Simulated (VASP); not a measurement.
# Hf4H3 in VASP: a series of runs

The runs below take Hf4H3 through single point, with PBE.

Program: VASP 6.6.1. These are calculated values, not measurements. Logs are shortened: lines on timing, memory, paths and dates and some standing lists are left out, and cuts for length are marked.

## Step 1: The cell of the first run

It takes space group Pmmm (No. 47, orthorhombic). The conventional cell has a = 3.247 Å, b = 5.794 Å, c = 5.824 Å, α = 90.00°, β = 90.00°, γ = 90.00°. Within 3.0 Å of Hf (site symmetry m) lie 3 H at 2.08 to 2.18 Å and 4 Hf at 2.86 to 2.95 Å. Within 2.2 Å of H (site symmetry 2mm) lie 2 H at 1.62 to 1.63 Å and 4 Hf at 2.18 Å. Within 2.8 Å of H (site symmetry mmm) lie 4 Hf at 2.08 Å.

The cell was generated, and may not be a known phase.

## Step 2: Single point, PBE

INCAR

```
SYSTEM = Hf4H3
PREC = Accurate ; ENCUT = 500
EDIFF = 1E-6 ; ISMEAR = 0
SIGMA = 0.2 ; LREAL = .False.
LASPH = .True. ; NELM = 120
ALGO = Normal ; ISIF = 2
LWAVE = .False. ; LCHARG = .False.
GGA = PE ; NBANDS = 30
GGA_COMPAT = .False.
```

KPOINTS

```
regular mesh
0
Gamma
  5 3 3
  0 0 0
```

POSCAR

```
Hf4H3
1.0
    3.2467388940      0.0000000000      0.0000000000
    0.0000000000      5.7938150866      0.0000000000
    0.0000000000      0.0000000000      5.8243442996
Hf H
4 3
Direct
    0.5000000000      0.2467115692      0.2465979852
    0.5000000000      0.7532884308      0.7534020148
    0.5000000000      0.7532884308      0.2465979852
    0.5000000000      0.2467115692      0.7534020148
    0.7488884982      0.0000000000      0.0000000000
    0.2511115018      0.0000000000      0.0000000000
    0.5000000000      0.5000000000      0.5000000000
```

Potentials or basis: VASP PAW PBE potentials, release 64 (Hf_pv, H).

Launch:

```console
cat potpaw_PBE.64/Hf_pv/POTCAR potpaw_PBE.64/H/POTCAR > POTCAR
mpirun -np 1 vasp_std > vasp.out
```

OUTCAR:

```text
SYSTEM = Hf4H3
   PREC = Accurate
   ENCUT = 500
   EDIFF = 1E-6
   ISMEAR = 0
   LREAL = .False.
   LASPH = .True.
   NELM = 120
   ISIF = 2
   GGA = PE

 ion  position               nearest neighbor table
   1  0.500  0.247  0.247-   7 2.08   6 2.18   5 2.18   3 2.86   4 2.87   3 2.94   4 2.95
   2  0.500  0.753  0.753-   7 2.08   6 2.18   5 2.18   4 2.86   3 2.87   4 2.94   3 2.95
   3  0.500  0.753  0.247-   7 2.08   6 2.18   5 2.18   1 2.86   2 2.87   1 2.94   2 2.95
   4  0.500  0.247  0.753-   7 2.08   6 2.18   5 2.18   2 2.86   1 2.87   2 2.94   1 2.95
   5  0.749  0.000  0.000-   1 2.18   2 2.18   3 2.18   4 2.18
   6  0.251  0.000  0.000-   1 2.18   2 2.18   3 2.18   4 2.18
   7  0.500  0.500  0.500-   1 2.08   2 2.08   3 2.08   4 2.08

  LATTYP: Found a simple orthorhombic cell.
 ALAT       =     3.2467388940
 B/A-ratio  =     1.7845029353
 C/A-ratio  =     1.7939059745

  Lattice vectors:

 A1 = (   3.2467388940,   0.0000000000,   0.0000000000)
 A2 = (   0.0000000000,   5.7938150866,   0.0000000000)
 A3 = (   0.0000000000,   0.0000000000,   5.8243442996)

Analysis of symmetry for initial positions (statically):
=====================================================================
 Subroutine PRICEL returns:
 Original cell was already a primitive cell.

 Routine SETGRP: Setting up the symmetry group for a
 simple orthorhombic supercell.

 Subroutine GETGRP returns: Found  8 space group operations
 (whereof  8 operations were pure point group operations)
 out of a pool of  8 trial point group operations.

The static configuration has the point symmetry D_2h.

Analysis of symmetry for dynamics (positions and initial velocities):
=====================================================================
 Subroutine PRICEL returns:
 Original cell was already a primitive cell.

 Routine SETGRP: Setting up the symmetry group for a
 simple orthorhombic supercell.

 Subroutine GETGRP returns: Found  8 space group operations
 (whereof  8 operations were pure point group operations)
 out of a pool of  8 trial point group operations.

The dynamic configuration has the point symmetry D_2h.

 Subroutine INISYM returns: Found  8 space group operations
 (whereof  8 operations are pure point group operations),
 and found     1 'primitive' translations

----------------------------------------------------------------------------------------

                                     Primitive cell

  volume of cell :     109.5618

  direct lattice vectors                    reciprocal lattice vectors
     3.246738894  0.000000000  0.000000000     0.308001362  0.000000000  0.000000000
     0.000000000  5.793815087  0.000000000     0.000000000  0.172597845  0.000000000
     0.000000000  0.000000000  5.824344300     0.000000000  0.000000000  0.171693147

  length of vectors
     3.246738894  5.793815087  5.824344300     0.308001362  0.172597845  0.171693147

  position of ions in fractional coordinates (direct lattice)
     0.500000000  0.246711569  0.246597985
     0.500000000  0.753288431  0.753402015
     0.500000000  0.753288431  0.246597985
     0.500000000  0.246711569  0.753402015
     0.748888498  0.000000000  0.000000000
     0.251111502  0.000000000  0.000000000
     0.500000000  0.500000000  0.500000000

  ion indices of the primitive-cell ions
   primitive index   ion index
                 1           1
                 2           2
                 3           3
                 4           4
                 5           5
                 6           6
                 7           7

----------------------------------------------------------------------------------------

 KPOINTS: regular mesh

Automatic generation of k-mesh.
 Grid dimensions read from file:
 generate k-points for:    5    3    3

 Generating k-lattice:

  Cartesian coordinates                     Fractional coordinates (reciprocal lattice)
     0.061600272  0.000000000  0.000000000     0.200000000  0.000000000  0.000000000
     0.000000000  0.057532615  0.000000000     0.000000000  0.333333333  0.000000000
     0.000000000  0.000000000  0.057231049     0.000000000  0.000000000  0.333333333

  Length of vectors
     0.061600272  0.057532615  0.057231049

  Shift w.r.t. Gamma in fractional coordinates (k-lattice)
     0.000000000  0.000000000  0.000000000

 Subroutine IBZKPT returns following result:
 ===========================================

 Found     12 irreducible k-points:

 Following reciprocal coordinates:
            Coordinates               Weight
  0.000000  0.000000  0.000000      1.000000
  0.200000  0.000000  0.000000      2.000000
  0.400000  0.000000  0.000000      2.000000
  0.000000  0.333333  0.000000      2.000000
  0.200000  0.333333  0.000000      4.000000
  0.400000  0.333333  0.000000      4.000000
  0.000000  0.000000  0.333333      2.000000
  0.200000  0.000000  0.333333      4.000000
  0.400000  0.000000  0.333333      4.000000
  0.000000  0.333333  0.333333      4.000000
  0.200000  0.333333  0.333333      8.000000
  0.400000  0.333333  0.333333      8.000000
   k-points           NKPTS =     12   k-points in BZ     NKDIM =     12   number of bands    NBANDS=     30
   number of dos      NEDOS =    301   number of ions     NIONS =      7
   total plane-waves  NPLWV =  42336
   dimension x,y,z NGX =    24 NGY =   42 NGZ =   42
   dimension x,y,z NGXF=    48 NGYF=   84 NGZF=   84
   ions per type =               4   3
   NGX,Y,Z   is equivalent  to a cutoff of  12.29, 12.05, 11.99 a.u.
   NGXF,Y,Z  is equivalent  to a cutoff of  24.58, 24.10, 23.98 a.u.
 SYSTEM =  Hf4H3
   PREC   = accura    normal or accurate (medium, high low for compatibility)
   ISTART =      0    job   : 0-new  1-cont  2-samecut
   ICHARG =      2    charge: 1-file 2-atom 10-const
   ISPIN  =      1    spin polarized calculation?
   LNONCOLLINEAR =      F non collinear calculations
   LSORBIT =      F    spin-orbit coupling
   LASPH  =      T    aspherical Exc in radial PAW
   ENCUT  =  500.0 eV  36.75 Ry    6.06 a.u.   5.92 10.56 10.62*2*pi/ulx,y,z
   NELM   =    120;   NELMIN=  2; NELMDL= -5     # of ELM steps
   EDIFF  = 0.1E-05   stopping-criterion for ELM
   LREAL  =      F    real-space projection
   EDIFFG = 0.1E-04   stopping-criterion for IOM
   NSW    =      0    number of steps for IOM
   IBRION =     -1    ionic relax: 0-MD 1-quasi-New 2-CG
   NFREE  =      0    steps in history (QN), initial steepest desc. (CG)
   ISIF   =      2    stress and relaxation
   ISYM   =      2    0-nonsym 1-usesym 2-fastsym
   POTIM  = 0.5000    time-step for ionic-motion
   TEBEG  =    0.0;   TEEND  =   0.0 temperature during run
   PSTRESS=    0.0 pullay stress
   NELECT =      43.0000    total number of electrons
   NUPDOWN=      -1.0000    fix difference up-down
   EMIN   =  10.00;   EMAX   =-10.00  energy-range for DOS
   EFERMI =   0.00;   METHOD = LEGACY
   ISMEAR =     0;   SIGMA  =   0.20  broadening in eV -4-tet -1-fermi 0-gaus
   EFERMI_NEDOS =   21; number of points for ismear=-14 and -15
   IALGO  =     38    algorithm
   IMIX   =      4    mixing-type and parameters
     AMIX     =   0.40;   BMIX     =  1.00
     AMIX_MAG =   1.60;   BMIX_MAG =  1.00
  volume/ion in A,a.u.               =      15.65       105.62
  Fermi-wavevector in a.u.,A,eV,Ry     =   1.198610  2.265045 19.547033  1.436666
  Thomas-Fermi vector in A             =   2.334495
   LORBIT       =      0    0 simple, 1 ext, 2 COOP (PROOUT), +10 PAW based schemes
   GGA     = PE    functional components
   LHFCALC =     F    Hartree Fock is set to
   AEXX    =    0.0000 exact exchange contribution
   IVDW    =     0    specifies the selected vdW correction
   LEPSILON=     F    determine dielectric tensor
   LRPA    =     F    only Hartree local field effects (RPA)
 non-spin polarized calculation
 Gauss-broadening in eV      SIGMA  =   0.20
  energy-cutoff  :      500.00
  volume of cell :      109.56
 maximum number of plane-waves:      2804
 NGX is ok and might be reduce to    24

 number of electron      43.0000003 magnetization

 Free energy of the ion-electron system (eV)
  ---------------------------------------------------
  ext. energy  EPLUGINS =         0.00000000
  ---------------------------------------------------
  free energy    TOTEN  =       -46.28034380 eV

  energy without entropy =      -46.13657465  energy(sigma->0) =      -46.20845923

 E-fermi :   3.6375     XC(G=0): -10.6185

 val. band max:        3.6162407460   @ k =   0.2000   0.3333   0.3333
 cond. band min:       3.6470470599   @ k =   0.4000   0.3333   0.3333
 fundamental gap:      0.0308063138
 Fermi energy:         3.6374918996

 k-point     1 :       0.0000    0.0000    0.0000
  band No.  band energies     occupation
      1     -27.4957      2.00000
      2     -27.3486      2.00000
      3     -27.2824      2.00000
      4     -27.2591      2.00000
      5     -26.8208      2.00000
      6     -26.7250      2.00000
[... 22 lines left out ...]
     29       6.4507      0.00000
     30       7.7794      0.00000

 k-point     2 :       0.2000    0.0000    0.0000
  band No.  band energies     occupation
      1     -27.4789      2.00000
      2     -27.3335      2.00000
      3     -27.2688      2.00000
      4     -27.2455      2.00000
      5     -26.9432      2.00000
      6     -26.8378      2.00000
[... 22 lines left out ...]
     29       6.5752      0.00000
     30       7.6503      0.00000

 k-point     3 :       0.4000    0.0000    0.0000
  band No.  band energies     occupation
      1     -27.4515      2.00000
      2     -27.3090      2.00000
      3     -27.2466      2.00000
      4     -27.2235      2.00000
      5     -27.1356      2.00000
      6     -27.0156      2.00000
[... 22 lines left out ...]
     29       7.2523      0.00000
     30       7.3019      0.00000

 k-point     4 :       0.0000    0.3333    0.0000
  band No.  band energies     occupation
      1     -27.3980      2.00000
      2     -27.2999      2.00000
      3     -27.1783      2.00000
      4     -27.0659      2.00000
      5     -26.7968      2.00000
      6     -26.7446      2.00000
[... 22 lines left out ...]
     29       6.6478      0.00000
     30       6.9914      0.00000

 k-point     5 :       0.2000    0.3333    0.0000
  band No.  band energies     occupation
      1     -27.3823      2.00000
      2     -27.2857      2.00000
      3     -27.1643      2.00000
      4     -27.0536      2.00000
      5     -26.9171      2.00000
      6     -26.8594      2.00000
[... 22 lines left out ...]
     29       7.0804      0.00000
     30       7.1186      0.00000

 k-point     6 :       0.4000    0.3333    0.0000
  band No.  band energies     occupation
      1     -27.3565      2.00000
      2     -27.2627      2.00000
      3     -27.1415      2.00000
      4     -27.1057      2.00000
      5     -27.0405      2.00000
      6     -27.0334      2.00000
[... 22 lines left out ...]
     29       7.3829      0.00000
     30       7.4803      0.00000

 k-point     7 :       0.0000    0.0000    0.3333
  band No.  band energies     occupation
      1     -27.4144      2.00000
      2     -27.3216      2.00000
      3     -27.1728      2.00000
      4     -27.0522      2.00000
      5     -26.7980      2.00000
      6     -26.7481      2.00000
[... 22 lines left out ...]
     29       6.6862      0.00000
     30       7.1077      0.00000

 k-point     8 :       0.2000    0.0000    0.3333
  band No.  band energies     occupation
      1     -27.3986      2.00000
      2     -27.3074      2.00000
      3     -27.1588      2.00000
      4     -27.0399      2.00000
      5     -26.9183      2.00000
      6     -26.8632      2.00000
[... 22 lines left out ...]
     29       7.0740      0.00000
     30       7.2051      0.00000

 k-point     9 :       0.4000    0.0000    0.3333
  band No.  band energies     occupation
      1     -27.3729      2.00000
      2     -27.2842      2.00000
      3     -27.1359      2.00000
      4     -27.1071      2.00000
      5     -27.0446      2.00000
      6     -27.0198      2.00000
[... 22 lines left out ...]
     29       7.4185      0.00000
     30       7.5578      0.00000

 k-point    10 :       0.0000    0.3333    0.3333
  band No.  band energies     occupation
      1     -27.2248      2.00000
      2     -27.1118      2.00000
      3     -27.1024      2.00000
      4     -27.0798      2.00000
      5     -26.7745      2.00000
      6     -26.7255      2.00000
[... 22 lines left out ...]
     29       6.2106      0.00000
     30       6.6071      0.00000

 k-point    11 :       0.2000    0.3333    0.3333
  band No.  band energies     occupation
      1     -27.2102      2.00000
      2     -27.0987      2.00000
      3     -27.0892      2.00000
      4     -27.0672      2.00000
      5     -26.8926      2.00000
      6     -26.8387      2.00000
[... 22 lines left out ...]
     29       6.5067      0.00000
     30       6.6736      0.00000

 k-point    12 :       0.4000    0.3333    0.3333
  band No.  band energies     occupation
      1     -27.1861      2.00000
      2     -27.0785      2.00000
      3     -27.0765      2.00000
      4     -27.0677      2.00000
      5     -27.0469      2.00000
      6     -27.0170      2.00000
[... 22 lines left out ...]
     29       6.9737      0.00000
     30       7.2840      0.00000

------------------------ aborting loop because EDIFF is reached ----------------------------------------

  FORCE on cell =-STRESS in cart. coord.  units (eV):
  Direction    XX          YY          ZZ          XY          YZ          ZX
  --------------------------------------------------------------------------------------
  -------------------------------------------------------------------------------------
  Total       -0.1208329     -0.0806883     -0.5364292     -0.0000000      0.0000000      0.0000000
  in kB       -1.7670013     -1.1799460     -7.8444764     -0.0000000      0.0000000      0.0000000
  external PRESSURE =      -3.5971412 kB  Pullay stress =       0.0000000 kB

 VOLUME and BASIS-vectors are now :
 -----------------------------------------------------------------------------
  energy-cutoff  :      500.00
  volume of cell :      109.56
      direct lattice vectors                 reciprocal lattice vectors
     3.246738894  0.000000000  0.000000000     0.308001362  0.000000000  0.000000000
     0.000000000  5.793815087  0.000000000     0.000000000  0.172597845  0.000000000
     0.000000000  0.000000000  5.824344300     0.000000000  0.000000000  0.171693147

 POSITION                                       TOTAL-FORCE (eV/Angst)
 -----------------------------------------------------------------------------------
      1.62337      1.42940      1.43627         0.000000     -0.048524     -0.050746
      1.62337      4.36441      4.38807         0.000000      0.048524      0.050746
      1.62337      4.36441      1.43627         0.000000      0.048524     -0.050746
      1.62337      1.42940      4.38807         0.000000     -0.048524      0.050746
      2.43145      0.00000      0.00000        -0.032243     -0.000000      0.000000
      0.81529      0.00000      0.00000         0.032243     -0.000000     -0.000000
      1.62337      2.89691      2.91217         0.000000     -0.000000      0.000000
 -----------------------------------------------------------------------------------
    total drift:                                0.000000      0.000000      0.000000

  FREE ENERGIE OF THE ION-ELECTRON SYSTEM (eV)
  ---------------------------------------------------
  free  energy   TOTEN  =       -46.2803438049 eV

  energy  without entropy=      -46.1365746463  energy(sigma->0) =      -46.20845923
```

Wall time 57 s (1 thread of Intel Xeon 8481C, shared host); peak memory 0.2 GiB.

What came out:

* Free energy: -46.2803 eV
* Pressure: -0.4 GPa
* Largest force: 0.070 eV/Å
* Band gap on the k mesh: zero (an odd number of electrons rules out a gap without spin polarisation)

Forces in eV/Å, atoms in the order of the input:
```
Hf   0.000 -0.049 -0.051
Hf   0.000  0.049  0.051
Hf   0.000  0.049 -0.051
Hf   0.000 -0.049  0.051
H   -0.032  0.000  0.000
H    0.032  0.000  0.000
H    0.000  0.000  0.000
```

Caveat: the k points lie up to 0.39 Å⁻¹ apart, too coarse for converged energies and pressures of a metal; spin-orbit coupling is left out, which moves the levels of the heavy elements; an odd number of electrons without spin polarisation forces a metal; a magnetic or distorted state may lie lower.

(Continued in part 2 of 2.)

The gap in the log of VASP goes by the Fermi energy; the results here count the filled bands.